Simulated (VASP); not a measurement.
## SiO2: single point with r2SCAN

Crystal: SiO2.

```xyz
9
Lattice="5.0177 0.0000 0.0000 -2.5089 4.3455 0.0000 0.0000 0.0000 5.5236" Properties=species:S:1:pos:R:3 pbc="T T T"
Si   -1.2063    2.0893    1.8412
Si    1.3026    2.2561    0.0000
Si    2.4126    0.0000    3.6824
O    -1.0378    3.2678    2.9349
O     0.8401    3.6103    4.7761
O     0.1977    1.8128    1.0937
O     1.4710    1.0776    4.4299
O     2.7066    2.5327    0.7475
O     3.3489    0.7351    2.5887
```

This cell differs from its parent crystal: strain +2.0%.

| Quantity | Value |
| --- | --- |
| Program | VASP 6.6.1 |
| Task | single point |
| Functional | r2SCAN |
| Potentials or basis | VASP PAW PBE potentials, release 64 (Si, O) |
| Cutoff | 660 eV |
| k mesh | 6 × 6 × 6 |
| Occupations | gaussian, width 0.01 eV |
| Spin | no spin polarisation |
| Dipole correction | no |
| Further INCAR settings | ALGO = Normal; EDIFF = 1e-06; NBANDS = 34 |

```yaml
Pressure: -2.0 GPa
Largest_force: 0.016 eV/Å
Band_gap_on_the_k_mesh: 6.39 eV (least direct gap 6.76 eV)
```

Forces on the atoms (eV/Å):
```
Si   0.008 -0.014  0.000
Si   0.008  0.014  0.000
Si  -0.016  0.000  0.000
O    0.015 -0.006 -0.002
O   -0.012 -0.010 -0.002
O   -0.002  0.016 -0.002
O    0.015  0.006  0.002
O   -0.002 -0.016  0.002
O   -0.012  0.010  0.002
```

Stress tensor (GPa, compression positive):
```
-1.91  0.00  0.00
 0.00 -1.91  0.00
 0.00  0.00 -2.24
```

Levels at points of the mesh, in eV from the valence-band top:
| k point | band 21 | band 22 | band 23 | band 24 | band 25 | band 26 | band 27 | band 28 |
| --- | --- | --- | --- | --- | --- | --- | --- | --- |
| (0.00, 0.00, 0.00) | -0.96 | -0.39 | -0.36 | -0.36 | 6.39 | 9.89 | 9.89 | 10.18 |
| (0.50, 0.00, 0.00) | -1.08 | -0.89 | -0.29 | 0.00 | 8.62 | 9.41 | 10.43 | 10.48 |
| (0.00, 0.00, 0.50) | -1.13 | -0.17 | -0.07 | -0.07 | 8.31 | 8.31 | 9.46 | 10.58 |
| (0.50, 0.00, 0.50) | -0.88 | -0.74 | -0.64 | -0.24 | 9.56 | 9.95 | 10.07 | 10.28 |

It took 15 min on 1 thread of Oxide Virtual Turin-like Processor, with other jobs on the host, peak memory 0.35 GiB.

Caveat: the cell differs from its parent crystal (strain +2.0%); the PAW data sets were made with another functional, which shifts forces and pressure a little. A k mesh can miss the band edges.
